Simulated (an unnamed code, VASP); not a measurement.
# Two plane-wave programs on Cu

INCAR

```
SYSTEM = Cu
PREC = Accurate
ENCUT = 520
EDIFF = 1E-7
ISMEAR = 0
SIGMA = 0.15
LREAL = .FALSE.
LASPH = .TRUE.
NELM = 100
ALGO = Fast
ISIF = 2
LWAVE = .FALSE.
LCHARG = .FALSE.
GGA = PE
NBANDS = 18
```

File KPOINTS:

```
Automatic mesh
0
G
  18 18 18
  0 0 0
```

Contents of POSCAR:

```
Cu
1.0
    1.2386412945     -4.0308860292      0.0000000000
    1.2386412945      4.0308860292      0.0000000000
    0.0000000000      0.0000000000      2.5142119659
Cu
2
Direct
    0.0210080975      0.7529377565      0.2500000000
    0.9789919025      0.2470622435      0.7500000000
```

Input for the unnamed code:

```yaml
crystal:
  lattice:
    - [1.2386412945, -4.0308860292, 0.0]
    - [1.2386412945, 4.0308860292, 0.0]
    - [0.0, 0.0, 2.5142119659]
  atoms:
    - { symbol: Cu, position: [0.0210080975, 0.7529377565, 0.25] }
    - { symbol: Cu, position: [0.9789919025, 0.2470622435, 0.75] }
basis:
  ecutwfc: 520.0
kpoints:
  mp_grid: { grid: [18, 18, 18] }
hamiltonian:
  xc: pbe
  pseudopotentials: { kind: paw, paw: { folder: soft_1 } }
scf:
  occupations: { method: gaussian, width: 0.15 }
output:
  forces: true
  stress: true
  eigenvalues: true
```

Change from the starting cell: mode 4 frozen in at -0.280 Å, equal normal strain along x and y +0.0000.

Alike in both runs: task single point; functional PBE; k mesh 18 × 18 × 18; occupations gaussian, width 0.15 eV; no spin polarisation.

|  | VASP | unnamed code |
| --- | --- | --- |
| version | VASP 6.6.1 | unnamed code |
| potentials or method | VASP PAW PBE potentials, release 64 (Cu) | scalar-relativistic, plane waves, PAW |
| plane-wave cutoff (eV) | 520 | 520 |
| valence electrons in the cell | 22 | 38 |

```csv
,VASP,unnamed code,unnamed code less VASP
gap on the k mesh at the Fermi level (eV),none,none,-
pressure (GPa),3.0,2.3,-0.71
"traceless stress, the component that is largest in VASP (GPa)",9.70,9.65,-0.045
rms of the force components (eV/Å),0.624,0.620,-0.0039
```

Atom by atom the forces differ by 0.004 eV/Å (rms over components). A gap of «none» marks a metal or a gap that the smearing closes. VASP's potentials hold 22 valence electrons a cell and the unnamed code's 38, so a difference there can come from the potentials and not from the codes.

How long it took:

|  | unnamed code | VASP |
| --- | --- | --- |
| wall time | 60 s | not given |
| run on | 2 threads | 1 core |
| processor | Arm Neoverse N1 | Intel Xeon 6975P-C (Granite Rapids) |
| launch command | `dft run input.yaml --threads 2 --pin off --max-ram 4096MiB --backend cpu --events-out ev --progress --plain --runs-dir out` | `mpirun -np 1 vasp_std > vasp.out` |

Each time is that of a single run on a host shared with other jobs, which can slow it. A run may also have computed things that aren't shown. The unnamed code was a development build. These times show the scale of the cost.
